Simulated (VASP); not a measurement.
Crystal: Si2BiTe5.

```
Si Bi Te
1.0
     3.36874    1.94494    6.98209
    -3.36874    1.94494    6.98209
     0.00000   -3.88988    6.98209
Si Bi Te
2 1 5
Cartesian
  0.0000 0.0000 15.1525
  0.0000 0.0000 5.7938
  0.0000 0.0000 0.0000
  0.0000 1.9449 6.9821
  -1.6844 -0.9725 6.9821
  1.6844 -0.9725 6.9821
  0.0000 0.0000 18.2719
  0.0000 0.0000 2.6744
```

The cell was generated, and may not be a known phase.

- Program: VASP 6.6.1
- Task: relaxation of cell and atoms
- Functional: PBE
- Potentials or basis: VASP PAW PBE potentials, release 64 (Si, Bi_d, Te)
- Cutoff: 500 eV
- k mesh: 3 × 3 × 3
- Occupations: gaussian, width 0.2 eV
- Spin: no spin polarisation

At the start: pressure 14.4 GPa; volume 34.31 Å³/atom.

**Question.** Where does the relaxation end?

**Answer.** Over 22 steps the energy falls by 664.8 meV/atom and the volume is 38.77 Å³/atom (+13.0 %); space group R-3m (No. 166, to 0.1 Å) before and after.

The path:
```
step  energy change (eV)  largest force (eV/Å)  pressure (GPa)  volume (Å³)
   1              0.0000                6.2016           14.36       274.48
   2             -3.4702                0.2201           -3.92       415.36
   3             -4.2225                1.1790           -1.16       358.94
   4             -4.6194                1.1082           -0.74       348.37
   5             -4.8413                1.6017            1.04       331.68
   6             -4.8620                1.5461            0.36       336.42
   7             -5.0753                0.6201            0.28       334.43
   8             -5.0801                0.4007            0.33       334.11
   9             -5.2020                0.1082           -0.63       337.09
  10             -5.2094                0.0994           -0.89       338.05
  11             -5.2515                0.1920           -0.24       328.32
  12             -5.2564                0.2327            0.09       324.08
  13             -5.2674                0.2504            0.03       322.87
  14             -5.2887                0.2846           -0.11       319.17
  15             -5.2845                0.3041           -0.22       311.42
  16             -5.2936                0.2936           -0.18       316.03
  17             -5.3011                0.1816           -0.06       314.28
  18             -5.3060                0.2649            0.17       311.17
  19             -5.3102                0.2256            0.10       311.26
  20             -5.3168                0.1067           -0.10       311.52
  21             -5.3170                0.0870           -0.14       311.59
  22             -5.3187                0.0420           -0.01       310.14
```

Final structure:
```
Si Bi Te
1.0
     3.49316    2.01678    7.33716
    -3.49316    2.01678    7.33716
     0.00000   -4.03356    7.33716
Si Bi Te
2 1 5
Direct
  0.75109 0.75109 0.75109
  0.24891 0.24891 0.24891
  0.00000 0.00000 0.00000
  0.50000 0.50000 0.00000
  0.00000 0.50000 0.50000
  0.50000 0.00000 0.50000
  0.86220 0.86220 0.86220
  0.13780 0.13780 0.13780
```

Caveat: the k points lie up to 0.36 Å⁻¹ apart in the final cell, too coarse for converged energies and pressures of a metal; an odd number of electrons without spin polarisation forces a metal; a magnetic or distorted state may lie lower; the relaxation stopped at a loose force limit of 0.08 eV/Å, so its end isn't a converged minimum.

Timing: the PBE cell relaxation behind this (8 atoms in its input) took 29 min (wall time) on one MPI rank of Intel Xeon 8259CL. The command was `mpirun -np 1 vasp_std > vasp.out`. The host was shared, so the time is rough.
